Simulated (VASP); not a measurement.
Re: single point with PBE

Re:

```
Re
1.0
     2.82110    0.00000    0.00000
    -1.41055    2.44314    0.00000
     0.00000    0.00000    3.94610
Re
2
Direct
  0.33333 0.66667 0.25000
  0.66667 0.33333 0.75000
```

```yaml
Program: VASP 6.6.1
Task: single point
Functional: PBE
Potentials_or_basis: VASP PAW PBE potentials, release 64 (Re)
Cutoff: 520 eV
k_mesh: 18 × 18 × 10
Occupations: gaussian, width 0.15 eV
Spin: no spin polarisation
```

```yaml
Pressure: 50.9 GPa
Band_gap_on_the_k_mesh: zero (bands 7 and 8 overlap by 3.43 eV)
```

Stress tensor (GPa, compression positive):
```
29.68  0.00  0.00
 0.00 29.68  0.00
 0.00  0.00 93.22
```

Levels at points of the mesh, in eV from the Fermi level:
| k point | band 3 | band 4 | band 5 | band 6 | band 7 | band 8 | band 9 | band 10 | band 11 | band 12 |
| --- | --- | --- | --- | --- | --- | --- | --- | --- | --- | --- |
| (0.00, 0.00, 0.00) | -2.31 | -2.31 | -1.35 | -1.35 | -0.84 | -0.84 | -0.01 | 2.61 | 3.54 | 3.54 |
| (0.50, 0.00, 0.00) | -5.59 | -3.51 | -2.46 | -0.31 | 0.41 | 2.93 | 4.10 | 5.80 | 5.99 | 7.00 |
| (0.00, 0.00, 0.50) | -2.94 | -2.94 | -2.94 | -2.94 | -1.74 | -1.74 | 3.11 | 3.11 | 3.11 | 3.11 |
| (0.50, 0.00, 0.50) | -4.01 | -4.01 | -0.41 | -0.41 | 0.92 | 0.92 | 3.69 | 3.69 | 4.87 | 4.87 |

It took 69 s on 1 thread of Intel(R) Xeon(R) Processor (Emerald Rapids), on a shared host, peak memory 0.21 GiB.

Caveat: the stress differs along the axes, from 30 to 93 GPa; spin-orbit coupling is left out, which moves the levels of the heavy elements.
